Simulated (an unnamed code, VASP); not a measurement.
In in VASP and in the unnamed code

```
In
1.0
     0.00000    2.33840    2.58260
     2.11491    0.00000    2.58260
     2.11491    2.33840    0.00000
In
1
Cartesian
  0.0000 0.0000 0.0000
```

Alike in both runs: task relaxation of cell and atoms; functional PBEsol; k mesh 20 × 20 × 20; occupations gaussian, width 0.1 eV; no spin polarisation.

```csv
,VASP,unnamed code
version,VASP 6.6.1,unnamed code
potentials or method,"VASP PAW PBE potentials, release 64 (In_d)","scalar-relativistic, plane waves, PAW"
plane-wave cutoff (eV),600,420
valence electrons in the cell,13,13
```

The unnamed code gave:

```
gap on the k mesh at the Fermi level, each at its own relaxed structure (eV)  : none
relaxed volume (Å³/atom)                                                      : 25.55
relaxed length of the cell vector where the two differ most in proportion (Å) : 3.383
```

Problem. What did VASP give for the same quantities?

Solution. gap on the k mesh at the Fermi level, each at its own relaxed structure (eV): none; relaxed volume (Å³/atom): 25.55; relaxed length of the cell vector where the two differ most in proportion (Å): 3.387.

VASP's potentials were made for PBE, not for PBEsol. A gap of «none» marks a metal or a gap that the smearing closes.
